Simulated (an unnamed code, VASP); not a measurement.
**One calculation of KTaO3, two programs**

```
CELL_PARAMETERS angstrom
4.04268 0.00000 0.00000
0.00000 4.04268 0.00000
0.00000 0.00000 4.04268
ATOMIC_POSITIONS crystal
K 0.00000 0.00000 0.00000
Ta 0.50000 0.50000 0.50000
O 0.00000 0.50000 0.50000
O 0.50000 0.50000 0.00000
O 0.50000 0.00000 0.50000
```

Alike in both runs: task single point; functional r2SCAN; k mesh 6 × 6 × 6; occupations gaussian, width 0.05 eV; no spin polarisation.

|  | VASP | unnamed code |
| --- | --- | --- |
| version | VASP 6.6.1 | unnamed code |
| potentials or method | VASP PAW PBE potentials, release 64 (K_sv, Ta_pv, O) | scalar-relativistic, plane waves, PAW |
| plane-wave cutoff (eV) | 520 | 500 |
| valence electrons in the cell | 38 | 40 |

The unnamed code gave:

```
gap on the k mesh at the Fermi level (eV) : 2.52
least direct gap on the mesh (eV)         : 3.17
pressure (GPa)                            : -7.5
```

Which values does VASP return?

gap on the k mesh at the Fermi level (eV): 2.49; least direct gap on the mesh (eV): 3.16; pressure (GPa): -6.8.

VASP's potentials were made for PBE, not for r2SCAN. VASP's potentials hold 38 valence electrons a cell and the unnamed code's 40, so a difference there can come from the potentials and not from the codes.

Neither program's run includes spin-orbit coupling.

Time and hardware:

|  | VASP | unnamed code |
| --- | --- | --- |
| wall time | not given | 2.2 s |
| run on | 1 core | 4 threads |
| processor | Intel Xeon Platinum 8488C (Sapphire Rapids) | Arm Neoverse V1 |
| launch command | `mpirun -np 1 vasp_std > vasp.out` | `dft run input.yaml --threads 4 --pin off --max-ram 7168MiB --backend cpu --events-out ev --progress --plain --runs-dir out` |

Each run was timed once on a shared host, so it is rough. A run may also have computed things that aren't shown. The unnamed code was a development build. These times show the scale of the cost.
